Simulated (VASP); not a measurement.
# K8Ta8HO24 (a cell with a defect) in VASP: single point with PBE

Aim: the single point of K8Ta8HO24 (a cell with a defect) with PBE.

All numbers are computed with VASP 6.6.1; they aren't measurements. Logs are shortened: lines on timing, memory, paths and dates and some standing lists are left out, and cuts for length are marked.

## 1. The cell of the first run

The cell holds a defect, 41 atoms: a = 8.046 Å, b = 8.046 Å, c = 8.046 Å, α = 90.00°, β = 90.00°, γ = 90.00°.

## 2. Single point, PBE, collinear spin

Input file INCAR:

```
SYSTEM = K8Ta8HO24
PREC = Accurate
ENCUT = 520
EDIFF = 1E-6
ISMEAR = -1
SIGMA = 0.01
LREAL = Auto
LASPH = .TRUE.
NELM = 200
ALGO = Normal
ISIF = 2
LWAVE = .FALSE.
LCHARG = .FALSE.
ISPIN = 2
MAGMOM = 0.024 0.024 0.024 0.024 0.024 0.024 0.024 0.024 0.024 0.024 0.024 0.024 0.024 0.024 0.024 0.024 0.024 0.024 0.024 0.024 0.024 0.024 0.024 0.024 0.024 0.024 0.024 0.024 0.024 0.024 0.024 0.024 0.024 0.024 0.024 0.024 0.024 0.024 0.024 0.024 0.024
LORBIT = 11
NUPDOWN = 1.0
LMAXMIX = 4
GGA = PE
NBANDS = 182
GGA_COMPAT = .FALSE.
```

Input file KPOINTS:

```
Automatic mesh
0
Gamma
  1 1 1
  0.25 0.25 0.25
```

Input file POSCAR:

```
K8Ta8HO24
1.0
    8.0464028700      0.0000000000      0.0000000000
    0.0000000000      8.0464028700      0.0000000000
    0.0000000000      0.0000000000      8.0464028700
K Ta O H
8 8 24 1
Direct
    0.2523728967      0.2486882688      0.2499740608
    0.2686386743      0.2493653416      0.7445878732
    0.2532933079      0.7492928328      0.2535465888
    0.2539127152      0.7493880306      0.7476245096
    0.7502317616      0.2491974404      0.2509368512
    0.7336564047      0.2493468240      0.7436816298
    0.7492536848      0.7496240367      0.2545211858
    0.7500964217      0.7495379112      0.7486398702
    0.0011463508     -0.0122523072      0.0050177701
    0.0019063177      0.0000525701      0.5045643458
    0.0015389485      0.5110071005      0.0044984076
    0.0014041057      0.4986008114      0.5031627257
    0.5011557419     -0.0020891323     -0.0006237570
    0.5018300805     -0.0014998006      0.4979592825
    0.5014397197      0.4993601569     -0.0001995923
    0.5014023117      0.4998728084      0.4981179870
    0.0036213698      0.2494290968     -0.0238968895
    0.0004308758      0.0056653887      0.2483918631
    0.2513379000     -0.0020407877      0.0004102454
    0.0017001386      0.2499026003      0.5046119447
    0.0012867862      0.0003077151      0.7520579193
    0.2518348923     -0.0002537780      0.4997445523
    0.0035579874      0.7492272134      0.0032374715
    0.0013623479      0.4931264397      0.2480169129
    0.2510432342      0.5011506465      0.0009883920
    0.0017292199      0.7499451739      0.4987158939
    0.0022360302      0.4984576419      0.7516230666
    0.2519208934      0.4996070996      0.4995555237
    0.5020688207      0.2496259549      0.0002980214
    0.5017315271     -0.0007003129      0.2501461874
    0.7532140881     -0.0015563476      0.0009606777
    0.5014450637      0.2499924541      0.4987818861
    0.5018241151     -0.0006758299      0.7499910329
    0.7514900879      0.0000165291      0.5002664004
    0.5022379646      0.7493995885      0.0003934677
    0.5019817010      0.5001500751      0.2501867024
    0.7529143268      0.5008003036      0.0015353445
    0.5016692633      0.7497979032      0.4996607882
    0.5019352207      0.5001802750      0.7498877570
    0.7515611756      0.4998023421      0.5001533064
   -0.0009384318      0.2496106686     -0.1454560527
```

Potentials or basis: VASP PAW PBE potentials, release 64 (K_sv, Ta_pv, O, H).

Command:

```
cat potpaw_PBE.64/K_sv/POTCAR potpaw_PBE.64/Ta_pv/POTCAR potpaw_PBE.64/O/POTCAR potpaw_PBE.64/H/POTCAR > POTCAR
mpirun -np 1 vasp_std > vasp.out
```

OUTCAR:

```text
SYSTEM = K8Ta8HO24
   PREC = Accurate
   ENCUT = 520
   EDIFF = 1E-6
   ISMEAR = -1
   LREAL = Auto
   LASPH = .TRUE.
   NELM = 200
   ISIF = 2
   ISPIN = 2
   LORBIT = 11
   NUPDOWN = 1.0
   GGA = PE

 ion  position               nearest neighbor table
   1  0.252  0.249  0.250-  18 2.82  24 2.82  32 2.83  22 2.84  30 2.84  29 2.84  19 2.85  28 2.85
                            36 2.85  25 2.85  20 2.88  14 3.47  16 3.48  15 3.48  13 3.48  10 3.50
   2  0.269  0.249  0.745-  41 2.34  32 2.72  33 2.75  39 2.76  29 2.79  22 2.82  28 2.82  17 2.83
                            20 2.89  19 2.89  16 3.39  14 3.40  15 3.43  13 3.43  10 3.52  12 3.52
   3  0.253  0.749  0.254-  38 2.81  28 2.82  22 2.83  26 2.83  36 2.83  30 2.84  23 2.85  25 2.85
                            19 2.86  35 2.86  11 3.43   9 3.43  16 3.45  14 3.45  13 3.49  15 3.49
   4  0.254  0.749  0.748-  38 2.82  39 2.83  28 2.83  33 2.83  22 2.83  26 2.85  35 2.85  19 2.85
                            25 2.85  27 2.86  21 2.87  23 2.88  10 3.46  16 3.47  14 3.47  13 3.47
   5  0.750  0.249  0.251-  18 2.81  24 2.82  32 2.83  30 2.84  34 2.84  29 2.84  36 2.84  40 2.84
                            31 2.85  37 2.85  20 2.87  14 3.47  16 3.47  15 3.48  13 3.49  12 3.50
   6  0.734  0.249  0.744-  41 2.31  32 2.72  33 2.74  39 2.75  29 2.78  34 2.81  40 2.81  17 2.87
                            16 3.39  14 3.39  15 3.43  13 3.44  10 3.52  12 3.52  11 3.67   9 3.67
   7  0.749  0.750  0.255-  38 2.80  40 2.82  34 2.82  26 2.83  36 2.83  30 2.83  35 2.85  37 2.86
                            31 2.86  23 2.88  18 2.89   9 3.44  14 3.44  11 3.44  16 3.44  13 3.49
   8  0.750  0.750  0.749-  38 2.83  39 2.83  33 2.83  40 2.83  34 2.84  35 2.84  31 2.85  26 2.85
                            37 2.85  21 2.86  27 2.86   9 3.47  11 3.47  10 3.47  12 3.47  14 3.47
   9  0.001  0.988  0.005-  23 1.92  18 1.96  31 2.00  19 2.02  21 2.04  17 2.12   3 3.43   7 3.44
[... 24 lines left out ...]
  26  0.002  0.750  0.499-  10 2.01  12 2.02   7 2.83   3 2.83   4 2.85   8 2.85
  27  0.002  0.498  0.752-  12 2.00  11 2.04   4 2.86   8 2.86
  28  0.252  0.500  0.500-  16 2.01  12 2.02   3 2.82   2 2.82   4 2.83   1 2.85
  29  0.502  0.250  0.000-  15 2.01  13 2.03   6 2.78   2 2.79   5 2.84   1 2.84
  30  0.502  0.999  0.250-  14 1.99  13 2.02   7 2.83   5 2.84   3 2.84   1 2.84
  31  0.753  0.998  0.001-   9 2.00  13 2.03   5 2.85   8 2.85   7 2.86
  32  0.501  0.250  0.499-  16 2.01  14 2.02   6 2.72   2 2.72   5 2.83   1 2.83
  33  0.502  0.999  0.750-  13 2.01  14 2.03   6 2.74   2 2.75   4 2.83   8 2.83
  34  0.751  0.000  0.500-  14 2.01  10 2.02   6 2.81   7 2.82   5 2.84   8 2.84
  35  0.502  0.749  0.000-  13 2.00  15 2.01   8 2.84   4 2.85   7 2.85   3 2.86
  36  0.502  0.500  0.250-  16 1.99  15 2.01   7 2.83   3 2.83   5 2.84   1 2.85
  37  0.753  0.501  0.002-  11 2.00  15 2.02   5 2.85   8 2.85   7 2.86
  38  0.502  0.750  0.500-  14 2.00  16 2.01   7 2.80   3 2.81   4 2.82   8 2.83
  39  0.502  0.500  0.750-  15 2.01  16 2.03   6 2.75   2 2.76   4 2.83   8 2.83
  40  0.752  0.500  0.500-  12 2.01  16 2.01   6 2.81   7 2.82   8 2.83   5 2.84
  41  0.999  0.250  0.855-  17 0.98   6 2.31   2 2.34

  LATTYP: Found a simple cubic cell.
 ALAT       =     8.0464028700

  Lattice vectors:

 A1 = (   8.0464028700,   0.0000000000,   0.0000000000)
 A2 = (   0.0000000000,   8.0464028700,   0.0000000000)
 A3 = (   0.0000000000,   0.0000000000,   8.0464028700)

Analysis of symmetry for initial positions (statically):
=====================================================================
 Subroutine PRICEL returns:
 Original cell was already a primitive cell.

 Routine SETGRP: Setting up the symmetry group for a
 simple cubic supercell.

 Subroutine GETGRP returns: Found  1 space group operations
 (whereof  1 operations were pure point group operations)
 out of a pool of 48 trial point group operations.

The static configuration has the point symmetry C_1 .

Analysis of symmetry for dynamics (positions and initial velocities):
=====================================================================
 Subroutine PRICEL returns:
 Original cell was already a primitive cell.

 Routine SETGRP: Setting up the symmetry group for a
 simple cubic supercell.

 Subroutine GETGRP returns: Found  1 space group operations
 (whereof  1 operations were pure point group operations)
 out of a pool of 48 trial point group operations.

The dynamic configuration has the point symmetry C_1 .

Analysis of structural, dynamic, and magnetic symmetry:
=====================================================================
 Subroutine PRICEL returns:
 Original cell was already a primitive cell.

 Routine SETGRP: Setting up the symmetry group for a
 simple cubic supercell.

 Subroutine GETGRP returns: Found  1 space group operations
 (whereof  1 operations were pure point group operations)
 out of a pool of 48 trial point group operations.

The overall configuration has the point symmetry C_1 .

 Subroutine INISYM returns: Found  1 space group operations
 (whereof  1 operations are pure point group operations),
 and found     1 'primitive' translations

[... 150 lines left out ...]
   NELM   =    200;   NELMIN=  2; NELMDL= -5     # of ELM steps
   EDIFF  = 0.1E-05   stopping-criterion for ELM
   LREAL  =      T    real-space projection
   EDIFFG = 0.1E-04   stopping-criterion for IOM
   NSW    =      0    number of steps for IOM
   IBRION =     -1    ionic relax: 0-MD 1-quasi-New 2-CG
   NFREE  =      0    steps in history (QN), initial steepest desc. (CG)
   ISIF   =      2    stress and relaxation
   ISYM   =      2    0-nonsym 1-usesym 2-fastsym
   POTIM  = 0.5000    time-step for ionic-motion
   TEBEG  =    0.0;   TEEND  =   0.0 temperature during run
   PSTRESS=    0.0 pullay stress
   NELECT =     305.0000    total number of electrons
   NUPDOWN=       1.0000    fix difference up-down
   EMIN   =  10.00;   EMAX   =-10.00  energy-range for DOS
   EFERMI =   0.00;   METHOD = LEGACY
   ISMEAR =    -1;   SIGMA  =   0.01  broadening in eV -4-tet -1-fermi 0-gaus
   EFERMI_NEDOS =   21; number of points for ismear=-14 and -15
   IALGO  =     38    algorithm
   IMIX   =      4    mixing-type and parameters
     AMIX     =   0.40;   BMIX     =  1.00
     AMIX_MAG =   1.60;   BMIX_MAG =  1.00
  volume/ion in A,a.u.               =      12.71        85.75
  Fermi-wavevector in a.u.,A,eV,Ry     =   1.369535  2.588045 25.519427  1.875625
  Thomas-Fermi vector in A             =   2.495401
   LORBIT       =     11    0 simple, 1 ext, 2 COOP (PROOUT), +10 PAW based schemes
   GGA     = PE    functional components
   LHFCALC =     F    Hartree Fock is set to
   AEXX    =    0.0000 exact exchange contribution
   IVDW    =     0    specifies the selected vdW correction
   LEPSILON=     F    determine dielectric tensor
   LRPA    =     F    only Hartree local field effects (RPA)
 spin polarized calculation
  energy-cutoff  :      520.00
  volume of cell :      520.96
 maximum number of plane-waves:     14048
   NGX = 29   NGY = 29   NGZ = 29

 number of electron     304.9999890 magnetization       1.0000006

 Free energy of the ion-electron system (eV)
  ---------------------------------------------------
  ext. energy  EPLUGINS =         0.00000000
  ---------------------------------------------------
  free energy    TOTEN  =      -330.31265466 eV

  energy without entropy =     -330.30995410  energy(sigma->0) =     -330.31130438

 E-fermi :   1.8558     XC(G=0): -10.7601

 val. band max:        4.5720964692   @ k =  -0.2500  -0.2500   0.2500
 cond. band min:       4.6291837808   @ k =  -0.2500   0.2500   0.2500
 fundamental gap:      0.0570873116
 Fermi energy:         4.6007204590

 spin component 1

 k-point     1 :       0.2500    0.2500    0.2500
  band No.  band energies     occupation
      1     -32.5892      1.00000
      2     -32.5058      1.00000
      3     -32.4889      1.00000
      4     -32.4823      1.00000
      5     -32.4748      1.00000
      6     -32.4685      1.00000
[... 657 lines left out ...]
    163       6.3807      0.00000
    164       6.3941      0.00000
 Fermi energy:         1.8558394111

 spin component 2

 k-point     1 :       0.2500    0.2500    0.2500
  band No.  band energies     occupation
      1     -32.4584      1.00000
      2     -32.4516      1.00000
      3     -32.4452      1.00000
      4     -32.4445      1.00000
      5     -32.4364      1.00000
      6     -32.4291      1.00000
[... 657 lines left out ...]
    163       6.4369      0.00000
    164       6.4563      0.00000
 [bands above 164 left out]

------------------------ aborting loop because EDIFF is reached ----------------------------------------

  FORCE on cell =-STRESS in cart. coord.  units (eV):
  Direction    XX          YY          ZZ          XY          YZ          ZX
  --------------------------------------------------------------------------------------
  -------------------------------------------------------------------------------------
  Total        5.8359350     15.4891716      5.8209735     -0.0174339      0.0095993      0.0000931
  in kB       17.9479854     47.6357989     17.9019726     -0.0536166      0.0295218      0.0002863
  external PRESSURE =      27.8285856 kB  Pullay stress =       0.0000000 kB

 VOLUME and BASIS-vectors are now :
 -----------------------------------------------------------------------------
  energy-cutoff  :      520.00
  volume of cell :      520.96
      direct lattice vectors                 reciprocal lattice vectors
     8.046402870  0.000000000  0.000000000     0.124279136  0.000000000  0.000000000
     0.000000000  8.046402870  0.000000000     0.000000000  0.124279136  0.000000000
     0.000000000  0.000000000  8.046402870     0.000000000  0.000000000  0.124279136

 POSITION                                       TOTAL-FORCE (eV/Angst)
 -----------------------------------------------------------------------------------
      2.03069      2.00105      2.01139         0.008953      0.014174      0.009913
      2.16157      2.00649      5.99125        -0.009957      0.006884     -0.034224
      2.03810      6.02911      2.04014         0.017775      0.002930      0.035172
      2.04308      6.02988      6.01569         0.007726     -0.010980     -0.006514
      6.03667      2.00514      2.01914         0.019441     -0.006429     -0.004429
      5.90330      2.00635      5.98396         0.022730      0.008519     -0.012777
[... 33 lines left out ...]
      6.04736      4.02161      4.02444        -0.013218     -0.007171     -0.012666
      8.03885      2.00847      6.87600         0.056581     -0.002484      0.021376
 -----------------------------------------------------------------------------------
    total drift:                               -0.077014     -0.014181     -0.015844

  FREE ENERGIE OF THE ION-ELECTRON SYSTEM (eV)
  ---------------------------------------------------
  free  energy   TOTEN  =      -330.3126546598 eV

  energy  without entropy=     -330.3099540952  energy(sigma->0) =     -330.31130438

 total charge

# of ion       s       p       d       tot
------------------------------------------
    1        1.961   5.602   0.045   7.607
    2        1.962   5.605   0.051   7.618
    3        1.961   5.604   0.047   7.611
    4        1.961   5.603   0.046   7.610
    5        1.961   5.602   0.045   7.608
    6        1.962   5.605   0.051   7.619
[... 33 lines left out ...]
   40        1.561   3.508   0.000   5.069
   41        0.614   0.129   0.000   0.743
--------------------------------------------------
tot         56.487 179.909  16.921 253.316

 magnetization (x)

# of ion       s       p       d       tot
------------------------------------------
    1        0.000   0.000   0.001   0.001
    2        0.000   0.000   0.001   0.001
    3        0.000   0.000   0.001   0.001
    4        0.000   0.000   0.001   0.001
    5        0.000   0.000   0.001   0.001
    6        0.000   0.000   0.001   0.001
[... 33 lines left out ...]
   40       -0.000  -0.003   0.000  -0.003
   41        0.001   0.000   0.000   0.001
--------------------------------------------------
tot          0.008  -0.057   0.806   0.757
```

It took 27 min on 1 thread of Intel Xeon Platinum 8259CL at 2.50GHz (Skylake/Cascade Lake), shared host; peak memory 0.97 GiB.

What came out:

| Property | Result |
| --- | --- |
| Free energy | -330.3127 eV |
| Pressure | 2.8 GPa |
| Largest force | 0.128 eV/Å |
| Net moment | 1.00 μB per cell |
| Site moments | K +0.00; Ta +0.18, +0.12, +0.07, +0.04 (each value once); O -0.00, +0.00, -0.01 (each value once); H +0.00 μB |
| Valence electrons inside the program's atomic spheres | K 7.61, 7.62 (each value once); Ta 8.80, 8.71, 8.81, 8.72 (each value once); O 5.18, 5.06, 5.07, 5.12 (each value once); H 0.74 |

Forces on the atoms (eV/Å):
```
K    0.009  0.014  0.010
K   -0.010  0.007 -0.034
K    0.018  0.003  0.035
K    0.008 -0.011 -0.007
K    0.019 -0.006 -0.004
K    0.023  0.009 -0.013
K    0.015 -0.007  0.009
K   -0.006 -0.018 -0.038
Ta   0.026  0.018  0.004
Ta  -0.029  0.003 -0.124
Ta   0.017 -0.022 -0.064
Ta   0.015  0.021  0.019
Ta   0.013  0.025  0.023
Ta   0.010  0.003 -0.002
Ta   0.005  0.031  0.003
Ta  -0.008  0.026  0.010
O   -0.063 -0.016  0.089
O    0.069  0.017  0.015
O   -0.034  0.009  0.024
O    0.005 -0.043  0.016
O    0.015  0.017  0.010
O   -0.001  0.011  0.013
O   -0.061  0.062  0.025
O    0.020 -0.018  0.054
O    0.024 -0.028 -0.002
O   -0.004 -0.027  0.017
O   -0.031 -0.004  0.038
O   -0.001  0.007 -0.002
O   -0.012 -0.019 -0.014
O   -0.004 -0.006 -0.030
O   -0.032 -0.015 -0.016
O    0.003 -0.045 -0.006
O   -0.006 -0.004  0.000
O   -0.038  0.000  0.002
O   -0.003  0.034 -0.011
O   -0.017 -0.007 -0.035
O    0.017 -0.008 -0.044
O   -0.005  0.014 -0.007
O   -0.013 -0.015  0.028
O   -0.013 -0.007 -0.013
H    0.057 -0.002  0.021
```

Caveat: the k points lie up to 0.39 Å⁻¹ apart; spin-orbit coupling is left out, which moves the levels of the heavy elements; the total moment is fixed, so each spin has its own Fermi level and the state may be an excited one.
